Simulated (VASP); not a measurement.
Input of a VASP 6.6.1 run:

File INCAR:

```
PREC     = Accurate       # precision mode
ENCUT    = 600            # plane-wave cutoff, eV
EDIFF    = 1E-6           # SCF threshold, eV
ISMEAR   = 0              # smearing method
SIGMA    = 0.2            # smearing width, eV
LREAL    = False          # projectors in reciprocal space
LASPH    = True           # aspherical terms in the spheres
NELM     = 120            # most SCF steps
ALGO     = Normal         # electronic algorithm
ISIF     = 2              # what is computed and relaxed
LWAVE    = False          # write WAVECAR
LCHARG   = False          # write CHGCAR
GGA      = PE             # functional
NBANDS   = 29             # bands
GGA_COMPAT= False
```

File KPOINTS:

```
Automatic mesh
0
Gamma
  4 4 4
```

The input POSCAR:

```
Hf2C5
1.0
   -2.3565097629      2.3565097629      3.5977766506
    2.3565097629     -2.3565097629      3.5977766506
    2.3565097629      2.3565097629     -3.5977766506
Hf C
2 5
Direct
    0.6122584551      0.6122584551      0.0000000000
    0.2008012548      0.2008012548      0.0000000000
    0.6733092162      0.6733092162      0.5336048554
    0.1397043608      0.1397043608      0.4663951446
    0.6733092162      0.1397043608      0.0000000000
    0.1397043608      0.6733092162      0.0000000000
   -0.0935194440     -0.0935194440      0.0000000000
```

Potentials or basis: VASP PAW PBE potentials, release 64 (Hf_pv, C).

Launch:

```console
$ cat potpaw_PBE.64/Hf_pv/POTCAR potpaw_PBE.64/C/POTCAR > POTCAR
$ mpirun -np 1 vasp_std > vasp.out
```

Task: Predict the largest force.

Result: 0.041 eV/Å.

Task: Estimate the band gap on the k mesh.

Result: Zero (bands 20 and 21 overlap by 2.08 eV).

Task: Predict the pressure.

Result: -1.2 GPa.

Forces in eV/Å, atoms in the order of the input:
```
Hf   0.000  0.000  0.003
Hf   0.000  0.000 -0.013
C   -0.029 -0.029  0.000
C    0.029  0.029  0.000
C    0.029 -0.029  0.000
C   -0.029  0.029  0.000
C    0.000  0.000  0.009
```

Caveat: the k points lie up to 0.40 Å⁻¹ apart, too coarse for converged energies and pressures of a metal; spin-orbit coupling is left out, which moves the levels of the heavy elements.

The PBE single point behind this (7 atoms in its input) needed 40 s of wall time on one MPI rank of Intel Xeon (Emerald Rapids). The host was shared with other jobs.
